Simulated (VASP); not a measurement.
# TiZn3: vibrations by perturbation theory with LDA

Crystal: TiZn3.

```
CELL_PARAMETERS angstrom
3.80805 0.00000 0.00000
0.00000 3.80805 0.00000
0.00000 0.00000 3.80805
ATOMIC_POSITIONS crystal
Ti 0.00000 0.00000 0.00000
Zn 0.00000 0.50000 0.50000
Zn 0.50000 0.00000 0.50000
Zn 0.50000 0.50000 0.00000
```

```yaml
Program: VASP 6.6.1
Task: vibrations by perturbation theory
Functional: LDA
Potentials_or_basis: VASP PAW LDA potentials, release 64 (Ti_sv, Zn)
Cutoff: 520 eV
k_mesh: 12 × 12 × 12
Occupations: fermi-dirac, width 0.15 eV
Spin: no spin polarisation
Dipole_correction: no
Further_INCAR_settings: ALGO = Normal; EDIFF = 1e-08; NBANDS = 32; IBRION = 8; NSW = 1
```

| Item | Value |
| --- | --- |
| Highest phonon frequency at Γ | 276 cm⁻¹ |

Phonon frequencies in cm⁻¹ (negative: imaginary):
| q point | frequencies |
| --- | --- |
| (0.000, 0.000, 0.000) | 0 0 0 149 149 149 157 157 157 276 276 276 |

Wall time 40 min on 1 thread of Oxide Virtual Turin-like Processor, with other jobs on the host, peak memory 1.1 GiB.
